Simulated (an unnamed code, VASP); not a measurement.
GdO: VASP beside the unnamed code

Contents of INCAR:

```
SYSTEM = GdO
ALGO = Normal ; EDIFF = 1E-6
ENCUT = 600 ; GGA = PS
GGA_COMPAT = .False. ; ISIF = 2
ISMEAR = 0 ; ISPIN = 2
LASPH = .True. ; LCHARG = .False.
LDAU = .True. ; LDAUJ = 0 0
LDAUL = 3 -1 ; LDAUPRINT = 1
LDAUTYPE = 2 ; LDAUU = 1 0
LMAXMIX = 6 ; LORBIT = 11
LREAL = .False. ; LWAVE = .False.
MAGMOM = 7 7 0 0 ; NBANDS = 36
NELM = 200 ; PREC = Accurate
SIGMA = 0.05
```

Contents of KPOINTS:

```
k-points
0
Gamma
  6 6 6
  0 0 0
```

POSCAR

```
GdO
1.0
    0.0000000000      2.7000000000      2.7000000000
    2.7000000000      0.0000000000      2.7000000000
    5.4000000000      5.4000000000      0.0000000000
Gd O
2 2
Direct
    0.0000000000      0.0000000000      0.0000000000
    0.0000000000      0.0000000000      0.5000000000
    0.2500000000      0.2500000000      0.1250000000
    0.2500000000      0.2500000000      0.6250000000
```

Input for the unnamed code:

```yaml
crystal:
  lattice:
    - [0.0, 2.7, 2.7]
    - [2.7, 0.0, 2.7]
    - [5.4, 5.4, 0.0]
  atoms:
    - { symbol: Gd, position: [0.0, 0.0, 0.0], spin: 7.0 }
    - { symbol: O, position: [0.25, 0.25, 0.125] }
    - { symbol: Gd, position: [0.0, 0.0, 0.5], spin: 7.0 }
    - { symbol: O, position: [0.25, 0.25, 0.625] }
basis:
  ecutwfc: 420
  ecutrho_ratio: 4
kpoints:
  mp_grid: { grid: [6, 6, 6] }
hamiltonian:
  xc: pbesol
  hubbard:
    sites: [{ site: 0, l: f, u_eff: 1.0 }, { site: 2, l: f, u_eff: 1.0 }]
scf:
  occupations: { method: gaussian, width: 0.05 }
  lower_state_search: "off"
  max_iter: 150
output:
  forces: true
  stress: true
  eigenvalues: true
  populations: true
  hubbard: { sites: [{ site: 0, l: f }, { site: 2, l: f }] }
magnetization:
  spin_polarized: true
```

Alike in both runs: task single point; functional PBEsol; k mesh 6 × 6 × 6; occupations gaussian, width 0.05 eV; collinear spin; Hubbard terms Gd f U = 1.0 eV.

|  | VASP | unnamed code |
| --- | --- | --- |
| version | VASP 6.6.1 | unnamed code |
| potentials or method | VASP PAW PBE potentials, release 64 (Gd, O) | scalar-relativistic, plane waves, PAW |
| plane-wave cutoff (eV) | 600 | 420 |
| valence electrons in the cell | 48 | 48 |

|  | VASP | unnamed code | unnamed code less VASP |
| --- | --- | --- | --- |
| gap on the k mesh at the Fermi level (eV) | none | none | - |
| pressure (GPa) | -4.5 | -4.5 | +0.01 |
| net moment per atom (μB) | 3.87 | 3.86 | -0.012 |
| size of the moment on the site where the two differ most (μB) | 6.98 | 6.92 | -0.063 |

VASP's potentials were made for PBE, not for PBEsol. Site moments also hang on the region over which each program counts them. The programs project onto different local orbitals, so the same U acts differently, and such runs can settle in different states. A gap of «none» marks a metal or a gap that the smearing closes. The unnamed code's warnings: filled band counts differ across k points.

Neither program's run includes spin-orbit coupling.

Run times:

- unnamed code: 8.8 s of wall time on 4 threads of an Arm Neoverse V2, started by `dft run input.yaml --threads 4 --pin off --max-ram 6144MiB --backend cpu --events-out ev --progress --plain --runs-dir out`.

Each time is that of a single run on a host shared with other jobs, which can slow it. A time includes anything else that the run computed. The unnamed code was a development build.
